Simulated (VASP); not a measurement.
# WS2 (Tungstenite) (R3m) in VASP: a series of runs

WS2 (Tungstenite) is run at these levels: LDA, PBE+D4, PBE+D3(BJ); tasks: single point, relaxation of cell and atoms.

All numbers are computed with VASP 6.6.1; they aren't measurements. Logs are shortened: lines on timing, memory, paths and dates and some standing lists are left out, and cuts for length are marked.

### Step 1. The cell of the first run

Symmetry: R3m, No. 160, trigonal system. Conventional cell: a = 3.172 Å, b = 3.172 Å, c = 18.712 Å, α = 90.00°, β = 90.00°, γ = 120.00°. W (site symmetry 3m) has 6 S at 2.41 Å and 6 W at 3.17 Å within 3.2 Å. S (site symmetry 3m) has 3 W at 2.41 Å and 7 S at 3.12 to 3.17 Å within 3.2 Å. Within 3.2 Å of S (site symmetry 3m) lie 3 W at 2.41 Å and 7 S at 3.12 to 3.17 Å.

### Step 2. Single point, LDA

INCAR reads:

```
  PREC = Accurate
  ENCUT = 520
  EDIFF = 1E-6
  ISMEAR = 0
  SIGMA = 0.01
  LREAL = False
  LASPH = True
  NELM = 100
  ALGO = Normal
  ISIF = 2
  LWAVE = False
  LCHARG = False
  NBANDS = 20
```

KPOINTS reads:

```
Automatic mesh
0
Gamma
  10 10 10
```

POSCAR reads:

```
WS2
1.0
    1.5858867079      0.9156121177      6.2374761145
   -1.5858867079      0.9156121177      6.2374761145
    0.0000000000     -1.8312242354      6.2374761145
W S
1 2
Direct
    0.0006662241      0.0006662241      0.0006662241
    0.2505579554      0.2505579554      0.2505579554
    0.4174758206      0.4174758206      0.4174758206
```

Potentials or basis: VASP PAW LDA potentials, release 64 (W_sv, S).

Command:

```sh
> cat potpaw_LDA.64/W_sv/POTCAR potpaw_LDA.64/S/POTCAR > POTCAR
> mpirun -np 1 vasp_std > vasp.out
```

OUTCAR:

```text
PREC = Accurate
   ENCUT = 520
   EDIFF = 1E-6
   ISMEAR = 0
   LREAL = False
   LASPH = True
   NELM = 100
   ISIF = 2

 ion  position               nearest neighbor table
   1  0.001  0.001  0.001-   2 2.41   2 2.41   2 2.41   3 2.41   3 2.41   3 2.41
   2  0.251  0.251  0.251-   1 2.41   1 2.41   1 2.41
   3  0.417  0.417  0.417-   1 2.41   1 2.41   1 2.41

  LATTYP: Found a trigonal (rhomboedric) cell.
 ALAT       =     6.5007299959
 COS(alpha) =     0.8809717476

  Lattice vectors:

 A1 = (   1.5858867079,   0.9156121177,   6.2374761145)
 A2 = (  -1.5858867079,   0.9156121177,   6.2374761145)
 A3 = (   0.0000000000,  -1.8312242354,   6.2374761145)

Analysis of symmetry for initial positions (statically):
=====================================================================
 Subroutine PRICEL returns:
 Original cell was already a primitive cell.

 Routine SETGRP: Setting up the symmetry group for a
 trigonal (rhombohedral) supercell.

 Subroutine GETGRP returns: Found  6 space group operations
 (whereof  6 operations were pure point group operations)
 out of a pool of 12 trial point group operations.

The static configuration has the point symmetry C_3v.

Analysis of symmetry for dynamics (positions and initial velocities):
=====================================================================
 Subroutine PRICEL returns:
 Original cell was already a primitive cell.

 Routine SETGRP: Setting up the symmetry group for a
 trigonal (rhombohedral) supercell.

 Subroutine GETGRP returns: Found  6 space group operations
 (whereof  6 operations were pure point group operations)
 out of a pool of 12 trial point group operations.

The dynamic configuration has the point symmetry C_3v.

 Subroutine INISYM returns: Found  6 space group operations
 (whereof  6 operations are pure point group operations),
 and found     1 'primitive' translations

----------------------------------------------------------------------------------------

                                     Primitive cell

  volume of cell :      54.3430

  direct lattice vectors                    reciprocal lattice vectors
     1.585886708  0.915612118  6.237476114     0.315281033  0.182027589  0.053440418
    -1.585886708  0.915612118  6.237476114    -0.315281033  0.182027589  0.053440418
     0.000000000 -1.831224235  6.237476114     0.000000000 -0.364055179  0.053440418

  length of vectors
     6.500729996  6.500729996  6.500729996     0.367956589  0.367956589  0.367956589

  position of ions in fractional coordinates (direct lattice)
     0.000666224  0.000666224  0.000666224
     0.250557955  0.250557955  0.250557955
     0.417475821  0.417475821  0.417475821

  ion indices of the primitive-cell ions
   primitive index   ion index
                 1           1
                 2           2
                 3           3

----------------------------------------------------------------------------------------

 KPOINTS: Automatic mesh

Automatic generation of k-mesh.
 Grid dimensions read from file:
 generate k-points for:   10   10   10

 Generating k-lattice:

  Cartesian coordinates                     Fractional coordinates (reciprocal lattice)
     0.031528103  0.018202759  0.005344042     0.100000000  0.000000000  0.000000000
    -0.031528103  0.018202759  0.005344042     0.000000000  0.100000000  0.000000000
     0.000000000 -0.036405518  0.005344042     0.000000000  0.000000000  0.100000000

  Length of vectors
     0.036795659  0.036795659  0.036795659

  Shift w.r.t. Gamma in fractional coordinates (k-lattice)
     0.000000000  0.000000000  0.000000000

 Subroutine IBZKPT returns following result:
 ===========================================

 Found    116 irreducible k-points:

 Following reciprocal coordinates:
            Coordinates               Weight
  0.000000  0.000000  0.000000      1.000000
  0.100000  0.000000 -0.000000      6.000000
  0.200000  0.000000 -0.000000      6.000000
  0.300000  0.000000  0.000000      6.000000
  0.400000  0.000000 -0.000000      6.000000
  0.500000  0.000000 -0.000000      3.000000
[... 16 lines left out ...]
  0.300000  0.300000  0.000000      6.000000
  0.400000  0.300000  0.000000     12.000000
 [... further k-points ...]
   k-points           NKPTS =    116   k-points in BZ     NKDIM =    116   number of bands    NBANDS=     20
   number of dos      NEDOS =    301   number of ions     NIONS =      3
   total plane-waves  NPLWV = 110592
   dimension x,y,z NGX =    48 NGY =   48 NGZ =   48
   dimension x,y,z NGXF=    96 NGYF=   96 NGZF=   96
   ions per type =               1   2
   NGX,Y,Z   is equivalent  to a cutoff of  12.28, 12.28, 12.28 a.u.
   NGXF,Y,Z  is equivalent  to a cutoff of  24.55, 24.55, 24.55 a.u.
 SYSTEM =  unknown system
   PREC   = accura    normal or accurate (medium, high low for compatibility)
   ISTART =      0    job   : 0-new  1-cont  2-samecut
   ICHARG =      2    charge: 1-file 2-atom 10-const
   ISPIN  =      1    spin polarized calculation?
   LNONCOLLINEAR =      F non collinear calculations
   LSORBIT =      F    spin-orbit coupling
   LASPH  =      T    aspherical Exc in radial PAW
   ENCUT  =  520.0 eV  38.22 Ry    6.18 a.u.  12.09 12.09 12.09*2*pi/ulx,y,z
   NELM   =    100;   NELMIN=  2; NELMDL= -5     # of ELM steps
   EDIFF  = 0.1E-05   stopping-criterion for ELM
   LREAL  =      F    real-space projection
   EDIFFG = 0.1E-04   stopping-criterion for IOM
   NSW    =      0    number of steps for IOM
   IBRION =     -1    ionic relax: 0-MD 1-quasi-New 2-CG
   NFREE  =      0    steps in history (QN), initial steepest desc. (CG)
   ISIF   =      2    stress and relaxation
   ISYM   =      2    0-nonsym 1-usesym 2-fastsym
   POTIM  = 0.5000    time-step for ionic-motion
   TEBEG  =    0.0;   TEEND  =   0.0 temperature during run
   PSTRESS=    0.0 pullay stress
   NELECT =      26.0000    total number of electrons
   NUPDOWN=      -1.0000    fix difference up-down
   EMIN   =  10.00;   EMAX   =-10.00  energy-range for DOS
   EFERMI =   0.00;   METHOD = LEGACY
   ISMEAR =     0;   SIGMA  =   0.01  broadening in eV -4-tet -1-fermi 0-gaus
   EFERMI_NEDOS =   21; number of points for ismear=-14 and -15
   IALGO  =     38    algorithm
   IMIX   =      4    mixing-type and parameters
     AMIX     =   0.40;   BMIX     =  1.00
     AMIX_MAG =   1.60;   BMIX_MAG =  1.00
  volume/ion in A,a.u.               =      18.11       122.24
  Fermi-wavevector in a.u.,A,eV,Ry     =   1.280417  2.419637 22.306302  1.639467
  Thomas-Fermi vector in A             =   2.412846
   LORBIT       =      0    0 simple, 1 ext, 2 COOP (PROOUT), +10 PAW based schemes
   GGA     = CA    functional components
   LHFCALC =     F    Hartree Fock is set to
   AEXX    =    0.0000 exact exchange contribution
   IVDW    =     0    specifies the selected vdW correction
   LEPSILON=     F    determine dielectric tensor
   LRPA    =     F    only Hartree local field effects (RPA)
 non-spin polarized calculation
 Gauss-broadening in eV      SIGMA  =   0.01
  energy-cutoff  :      520.00
  volume of cell :       54.34
 maximum number of plane-waves:      1488
   NGX = 25   NGY = 25   NGZ = 25

 number of electron      26.0000001 magnetization

 Free energy of the ion-electron system (eV)
  ---------------------------------------------------
  ext. energy  EPLUGINS =         0.00000000
  ---------------------------------------------------
  free energy    TOTEN  =       -26.23318708 eV

  energy without entropy =      -26.23318708  energy(sigma->0) =      -26.23318708

 E-fermi :   7.1920     XC(G=0): -11.1124

 val. band max:        7.0685227738   @ k =   0.5000   0.5000   0.5000
 cond. band min:       8.1269625046   @ k =  -0.2000   0.2000   0.0000
 fundamental gap:      1.0584397309
 Fermi energy:         7.1919995321

 k-point     1 :       0.0000    0.0000    0.0000
  band No.  band energies     occupation
      1     -67.1214      2.00000
      2     -31.6410      2.00000
      3     -31.4678      2.00000
      4     -31.4678      2.00000
      5      -8.4206      2.00000
      6      -6.4548      2.00000
[... 12 lines left out ...]
     19      14.8326      0.00000
     20      15.2047      0.00000

 k-point     2 :       0.1000    0.0000   -0.0000
  band No.  band energies     occupation
      1     -67.1196      2.00000
      2     -31.6348      2.00000
      3     -31.5024      2.00000
      4     -31.4759      2.00000
      5      -8.2509      2.00000
      6      -6.4065      2.00000
[... 12 lines left out ...]
     19      15.3116      0.00000
     20      15.5280      0.00000

 k-point     3 :       0.2000    0.0000   -0.0000
  band No.  band energies     occupation
      1     -67.1151      2.00000
      2     -31.6184      2.00000
      3     -31.5921      2.00000
      4     -31.4968      2.00000
      5      -7.7774      2.00000
      6      -6.2716      2.00000
[... 12 lines left out ...]
     19      15.4335      0.00000
     20      15.9665      0.00000

 k-point     4 :       0.3000    0.0000    0.0000
  band No.  band energies     occupation
      1     -67.1094      2.00000
      2     -31.7009      2.00000
      3     -31.5982      2.00000
      4     -31.5226      2.00000
      5      -7.1122      2.00000
      6      -6.0857      2.00000
[... 12 lines left out ...]
     19      14.6881      0.00000
     20      15.0694      0.00000

 k-point     5 :       0.4000    0.0000   -0.0000
  band No.  band energies     occupation
      1     -67.1049      2.00000
      2     -31.7876      2.00000
      3     -31.5817      2.00000
      4     -31.5433      2.00000
      5      -6.4688      2.00000
      6      -5.9172      2.00000
[... 12 lines left out ...]
     19      13.7709      0.00000
     20      14.4174      0.00000
[... 353 lines left out ...]
      6      -5.8117      2.00000
[... 12 lines left out ...]
     19      14.7308      0.00000
     20      15.7746      0.00000

 k-point    22 :      -0.2000    0.2000    0.0000
  band No.  band energies     occupation
      1     -67.1068      2.00000
      2     -31.7194      2.00000
      3     -31.5888      2.00000
      4     -31.5668      2.00000
      5      -6.7815      2.00000
      6      -5.9626      2.00000
[... 12 lines left out ...]
     19      14.8509      0.00000
     20      15.5021      0.00000

 k-point    23 :       0.3000    0.3000    0.0000
  band No.  band energies     occupation
      1     -67.1094      2.00000
      2     -31.7009      2.00000
      3     -31.5982      2.00000
      4     -31.5226      2.00000
      5      -7.0703      2.00000
      6      -6.1490      2.00000
[... 12 lines left out ...]
     19      14.4764      0.00000
     20      15.5050      0.00000

 k-point    24 :       0.4000    0.3000    0.0000
  band No.  band energies     occupation
      1     -67.1063      2.00000
      2     -31.7466      2.00000
      3     -31.5868      2.00000
      4     -31.5519      2.00000
      5      -6.6374      2.00000
      6      -6.0316      2.00000
[... 12 lines left out ...]
     19      14.3025      0.00000
     20      15.4879      0.00000

 [... further k-points ...]
[... 5 lines left out ...]
  --------------------------------------------------------------------------------------
  -------------------------------------------------------------------------------------
  Total       -1.6369442     -1.6369442     -1.1577409      0.0000000      0.0000000      0.0000000
  in kB      -48.2614792    -48.2614792    -34.1332881      0.0000000      0.0000000      0.0000000
  external PRESSURE =     -43.5520822 kB  Pullay stress =       0.0000000 kB

 VOLUME and BASIS-vectors are now :
 -----------------------------------------------------------------------------
  energy-cutoff  :      520.00
  volume of cell :       54.34
      direct lattice vectors                 reciprocal lattice vectors
     1.585886708  0.915612118  6.237476114     0.315281033  0.182027589  0.053440418
    -1.585886708  0.915612118  6.237476114    -0.315281033  0.182027589  0.053440418
     0.000000000 -1.831224235  6.237476114     0.000000000 -0.364055179  0.053440418

 POSITION                                       TOTAL-FORCE (eV/Angst)
 -----------------------------------------------------------------------------------
      0.00000      0.00000      0.01247         0.000000      0.000000      0.001085
      0.00000      0.00000      4.68855         0.000000     -0.000000      0.249879
      0.00000      0.00000      7.81199         0.000000      0.000000     -0.250964
 -----------------------------------------------------------------------------------
    total drift:                               -0.000000     -0.000000     -0.000188

  FREE ENERGIE OF THE ION-ELECTRON SYSTEM (eV)
  ---------------------------------------------------
  free  energy   TOTEN  =       -26.2331870760 eV

  energy  without entropy=      -26.2331870760  energy(sigma->0) =      -26.23318708
```

It took 2 min on 1 thread of Intel Xeon 6975P-C (Granite Rapids), shared host; peak memory 0.32 GiB.

Results:

* Free energy: -26.2332 eV
* Pressure: -4.4 GPa
* Largest force: 0.251 eV/Å
* Band gap on the k mesh: 1.06 eV, indirect (least direct gap 2.18 eV)

Forces on the atoms (eV/Å):
```
W    0.000  0.000  0.001
S    0.000  0.000  0.250
S    0.000  0.000 -0.251
```

Stress tensor (GPa, compression positive):
```
-4.83  0.00  0.00
 0.00 -4.83  0.00
 0.00  0.00 -3.41
```

Levels at points of the mesh, in eV from the valence-band top:
```
           k point  band 11  band 12  band 13  band 14  band 15  band 16
(0.00, 0.00, 0.00)    -2.30    -1.54    -1.20     2.20     2.20     2.50
(0.50, 0.00, 0.00)    -2.51    -1.80    -1.66     2.21     2.53     3.55
(0.50, 0.50, 0.00)    -3.07    -1.97    -1.50     2.17     2.67     3.13
(0.50, 0.50, 0.50)    -2.27    -2.27     0.00     2.28     2.28     2.38
```

Caveat: spin-orbit coupling is left out, which moves the levels of the heavy elements.

### Step 3. Relaxation of cell and atoms, PBE+D4

This run uses another cell than the first one, of 17.39 Å³/atom, 0.960 times its volume.

INCAR reads:

```
PREC = Accurate
ENCUT = 600
EDIFF = 1E-7
ISMEAR = -1
SIGMA = 0.02
LREAL = False
LASPH = True
NELM = 80
ALGO = Normal
ISIF = 3
LWAVE = False
LCHARG = False
GGA = PE
IVDW = 13
IBRION = 2
NSW = 80
EDIFFG = -0.005
```

KPOINTS reads:

```
Automatic mesh
0
Gamma
  8 8 8
```

POSCAR reads:

```
WS2
1.0
    1.5787131230      0.9114704466      6.0412630743
   -1.5787131230      0.9114704466      6.0412630743
    0.0000000000     -1.8229408931      6.0412630743
W S
1 2
Direct
    0.0006539547      0.0006539547      0.0006539547
    0.2472508119      0.2472508119      0.2472508119
    0.4207952334      0.4207952334      0.4207952334
```

Potentials or basis: VASP PAW PBE potentials, release 64 (W_sv, S).

Command:

```sh
> cat potpaw_PBE.64/W_sv/POTCAR potpaw_PBE.64/S/POTCAR > POTCAR
> mpirun -np 1 vasp_std > vasp.out
```

Run time: 9.9 min. Hardware: 1 thread of Intel Xeon 6975P-C (Granite Rapids), shared host; peak memory 0.42 GiB.

The run converged. Its results:

| Quantity | Value |
| --- | --- |
| Free energy | -24.9442 eV |
| Relaxed volume | 17.47 Å³/atom |
| Relaxed cell | a = 6.335 Å, b = 6.335 Å, c = 6.335 Å, α = 28.87°, β = 28.87°, γ = 28.87° |
| Space group after relaxing (to 0.05 Å) | R3m (No. 160) |
| Energy gained by relaxing | 0.1 meV/atom |
| Ionic steps | 11 |
| Pressure after relaxing | 0.0 GPa |
| Largest force after relaxing | 0.004 eV/Å |
| Band gap on the k mesh | 1.10 eV, indirect (least direct gap 2.24 eV) |
| Dispersion energy per atom | -0.449 eV |

Forces in eV/Å, atoms in the order of the input:
```
W    0.000  0.000 -0.002
S    0.000  0.000  0.004
S    0.000  0.000 -0.001
```

The path:
```
step  energy change (eV)  largest force (eV/Å)  pressure (GPa)  volume (Å³)
   1              0.0000                0.0059            0.26        52.16
   2              0.0002                0.0776           -0.48        52.37
   3             -0.0001                0.0219            0.02        52.23
   4             -0.0001                0.0233            0.01        52.23
   5             -0.0001                0.0168            0.00        52.27
   6             -0.0001                0.0026           -0.02        52.35
   7             -0.0002                0.0009           -0.01        52.36
   8             -0.0002                0.0050            0.03        52.40
   9             -0.0002                0.0066            0.04        52.41
  10             -0.0002                0.0080           -0.03        52.44
  11             -0.0002                0.0038            0.01        52.42
```

Final structure:
```cif
data_structure
_symmetry_space_group_name_H-M 'P 1'
_symmetry_Int_Tables_number 1
_cell_length_a 6.3353
_cell_length_b 6.3353
_cell_length_c 6.3353
_cell_angle_alpha 28.871
_cell_angle_beta 28.871
_cell_angle_gamma 28.871
_cell_volume 52.42
loop_
_atom_site_label
_atom_site_type_symbol
_atom_site_fract_x
_atom_site_fract_y
_atom_site_fract_z
_atom_site_occupancy
W1 W 0.00066 0.00066 0.00066 1
S1 S 0.24759 0.24759 0.24759 1
S2 S 0.42045 0.42045 0.42045 1
```

Levels at points of the mesh, in eV from the valence-band top:
| k point | band 9 | band 10 | band 11 | band 12 | band 13 | band 14 | band 15 | band 16 | band 17 |
| --- | --- | --- | --- | --- | --- | --- | --- | --- | --- |
| (0.00, 0.00, 0.00) | -3.52 | -2.31 | -2.31 | -1.45 | -1.31 | 2.15 | 2.15 | 2.45 | 2.45 |
| (0.50, 0.00, 0.00) | -5.36 | -4.17 | -2.62 | -1.82 | -1.77 | 2.29 | 2.54 | 3.61 | 3.74 |
| (0.50, 0.50, 0.00) | -5.02 | -4.07 | -3.29 | -2.08 | -1.60 | 2.23 | 2.70 | 3.16 | 4.34 |
| (0.50, 0.50, 0.50) | -3.54 | -3.54 | -2.26 | -2.26 | 0.00 | 2.24 | 2.24 | 2.31 | 2.31 |

Caveat: spin-orbit coupling is left out, which moves the levels of the heavy elements. A hybrid or GW would open this gap; PBE tends to underestimate it.

[end of part 1 of 2]
